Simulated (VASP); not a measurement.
# TaH4 in VASP: a series of runs, part 2 of 2

VASP 6.6.1. The steps go on from the part before.

## Step 3: Single point, PBE

INCAR

```
SYSTEM = TaH4
  PREC = Accurate
  ENCUT = 500
  EDIFF = 1E-6
  ISMEAR = 0
  SIGMA = 0.15
  LREAL = .False.
  LASPH = .True.
  NELM = 120
  ALGO = Normal
  ISIF = 2
  LWAVE = .False.
  LCHARG = .False.
  GGA = PE
  NBANDS = 26
  GGA_COMPAT = .False.
```

KPOINTS

```
Automatic mesh
0
Gamma
  3 3 3
  0 0 0
```

POSCAR

```
TaH4
1.0
    4.3371276626      0.0873616555     -0.2451385310
   -0.1008373239      4.3436646804     -0.1024718834
   -1.6817377643     -1.7872343583      4.6520395772
Ta H
2 8
Direct
    1.0013985352      0.6006544247      0.0013061279
    0.5018461208      0.1003885565      0.0010392047
    0.0865472538      0.1922103537      0.7650713590
    0.4163018587      0.5087877949      0.2375203113
    0.8009511943      0.8937965463      0.2381541406
    0.9180663587      0.3948811614      0.2396815354
    0.5853432739      0.3064982279      0.7633349218
    0.7014224175      0.8068707503      0.7636460678
    0.2003799865      0.6913262948      0.7635343698
    0.3030960106      0.0097569395      0.2392439418
```

Potentials or basis: VASP PAW PBE potentials, release 64 (Ta_pv, H).

On the command line:

```bash
cat potpaw_PBE.64/Ta_pv/POTCAR potpaw_PBE.64/H/POTCAR > POTCAR
mpirun -np 1 vasp_std > vasp.out
```

OUTCAR:

```text
SYSTEM = TaH4
   PREC = Accurate
   ENCUT = 500
   EDIFF = 1E-6
   ISMEAR = 0
   LREAL = .False.
   LASPH = .True.
   NELM = 120
   ISIF = 2
   GGA = PE

 ion  position               nearest neighbor table
   1  0.001  0.601  0.001-   4 1.90   3 1.90   9 1.90   7 1.91   5 1.91  10 1.91   6 1.91   8 1.91
                             2 3.07   2 3.07   2 3.07   2 3.08
   2  0.502  0.100  0.001-   3 1.90   4 1.90   5 1.90   7 1.90   9 1.91  10 1.91   8 1.91   6 1.91
                             1 3.07   1 3.07   1 3.07   1 3.08
   3  0.087  0.192  0.765-   1 1.90   2 1.90
   4  0.416  0.509  0.238-   1 1.90   2 1.90
   5  0.801  0.894  0.238-   2 1.90   1 1.91
   6  0.918  0.395  0.240-   1 1.91   2 1.91
   7  0.585  0.306  0.763-   2 1.90   1 1.91
   8  0.701  0.807  0.764-   2 1.91   1 1.91
   9  0.200  0.691  0.764-   1 1.90   2 1.91
  10  0.303  0.010  0.239-   2 1.91   1 1.91

  LATTYP: Found a triclinic cell.
 ALAT       =     5.4186197088
 B/A-ratio  =     0.8018514794
 C/A-ratio  =     0.8020572461
 COS(alpha) =     0.0017345960
 COS(beta)  =     0.3440839015
 COS(gamma) =     0.4369764070

[... 195 lines left out ...]
      2     -33.4866      2.00000
      3     -33.3847      2.00000
      4     -33.2698      2.00000
      5     -33.0894      2.00000
      6     -33.0813      2.00000
[... 395 lines left out ...]
     25       9.8690      0.00000
     26      10.9470      0.00000

------------------------ aborting loop because EDIFF is reached ----------------------------------------

  FORCE on cell =-STRESS in cart. coord.  units (eV):
  Direction    XX          YY          ZZ          XY          YZ          ZX
  --------------------------------------------------------------------------------------
  -------------------------------------------------------------------------------------
  Total        0.0729222      0.0670826     -0.3633377     -0.0109490     -0.0321193     -0.0288642
  in kB        1.3734430      1.2634576     -6.8432308     -0.2062175     -0.6049460     -0.5436380
  external PRESSURE =      -1.4021101 kB  Pullay stress =       0.0000000 kB

 VOLUME and BASIS-vectors are now :
 -----------------------------------------------------------------------------
  energy-cutoff  :      500.00
  volume of cell :       85.07
      direct lattice vectors                 reciprocal lattice vectors
     4.337127663  0.087361655 -0.245138531     0.235388805  0.007540315  0.087991202
    -0.100837324  4.343664680 -0.102471883     0.000372768  0.232337931  0.089395033
    -1.681737764 -1.787234358  4.652039577     0.012411989  0.005515114  0.221565293

 POSITION                                       TOTAL-FORCE (eV/Angst)
 -----------------------------------------------------------------------------------
     -0.05670      2.60683     -0.05582         0.013617     -0.004611      0.007981
      2.16470      0.47804     -0.12847        -0.027203      0.008703      0.007889
     -0.93066     -0.52490      3.51823        -0.001859      0.000083     -0.044332
      1.35480      1.82187      0.95077         0.007177     -0.002355      0.040227
      2.98319      3.52669      0.81997         0.011114      0.002615      0.021111
      3.53887      1.36707      0.84949        -0.009652     -0.000291      0.016277
      1.22407      0.01820      3.37617         0.007840      0.003474     -0.027514
      1.67654      2.20124      3.29788        -0.003437     -0.007587     -0.015057
     -0.48470      1.65578      3.43203         0.006470      0.006997     -0.033621
      0.91124     -0.35873      1.03767        -0.004066     -0.007030      0.027039
 -----------------------------------------------------------------------------------
    total drift:                                0.000121      0.000052     -0.000004

  FREE ENERGIE OF THE ION-ELECTRON SYSTEM (eV)
  ---------------------------------------------------
  free  energy   TOTEN  =       -49.4637679919 eV

  energy  without entropy=      -49.4180679936  energy(sigma->0) =      -49.44091799
```

OSZICAR:

```text
N       E                     dE             d eps       ncg     rms          rms(c)
DAV:   1     0.194268774641E+03    0.19427E+03   -0.15036E+04   728   0.104E+03
DAV:   2    -0.458255075081E+02   -0.24009E+03   -0.23189E+03   862   0.301E+02
DAV:   3    -0.535420481328E+02   -0.77165E+01   -0.75742E+01   968   0.523E+01
DAV:   4    -0.536159251861E+02   -0.73877E-01   -0.73766E-01   888   0.547E+00
DAV:   5    -0.536167443565E+02   -0.81917E-03   -0.81905E-03   914   0.546E-01    0.260E+01
DAV:   6    -0.500297213429E+02    0.35870E+01   -0.45070E+00   884   0.144E+01    0.102E+01
DAV:   7    -0.495000379680E+02    0.52968E+00   -0.15080E+00   904   0.709E+00    0.190E+00
DAV:   8    -0.494622270002E+02    0.37811E-01   -0.11712E-01   838   0.209E+00    0.717E-01
DAV:   9    -0.494633600266E+02   -0.11330E-02   -0.86469E-03   828   0.583E-01    0.210E-01
DAV:  10    -0.494637480581E+02   -0.38803E-03   -0.14527E-03   880   0.268E-01    0.105E-01
DAV:  11    -0.494637481938E+02   -0.13571E-06   -0.45513E-04   904   0.161E-01    0.563E-02
DAV:  12    -0.494637649547E+02   -0.16761E-04   -0.99111E-05   816   0.633E-02    0.268E-02
DAV:  13    -0.494637675285E+02   -0.25739E-05   -0.17257E-05   884   0.295E-02    0.381E-03
DAV:  14    -0.494637679919E+02   -0.46340E-06   -0.88173E-07   606   0.649E-03
   1 F= -.49463768E+02 E0= -.49440918E+02  d E =-.457000E-01
```

It took 30 s on 1 thread of Intel Xeon 8481C, shared host; peak memory 0.19 GiB.

What came out:

```yaml
Free_energy: -49.4638 eV
Pressure: -0.1 GPa
Largest_force: 0.044 eV/Å
Band_gap_on_the_k_mesh: zero (bands 15 and 16 overlap by 0.25 eV)
```

Forces in eV/Å, atoms in the order of the input:
```
Ta   0.014 -0.005  0.008
Ta  -0.027  0.009  0.008
H   -0.002  0.000 -0.044
H    0.007 -0.002  0.040
H    0.011  0.003  0.021
H   -0.010  0.000  0.016
H    0.008  0.003 -0.028
H   -0.003 -0.008 -0.015
H    0.006  0.007 -0.034
H   -0.004 -0.007  0.027
```

Stress tensor (GPa, compression positive):
```
 0.14 -0.02 -0.05
-0.02  0.13 -0.06
-0.05 -0.06 -0.68
```

Caveat: the k points lie up to 0.53 Å⁻¹ apart; spin-orbit coupling is left out, which moves the levels of the heavy elements.
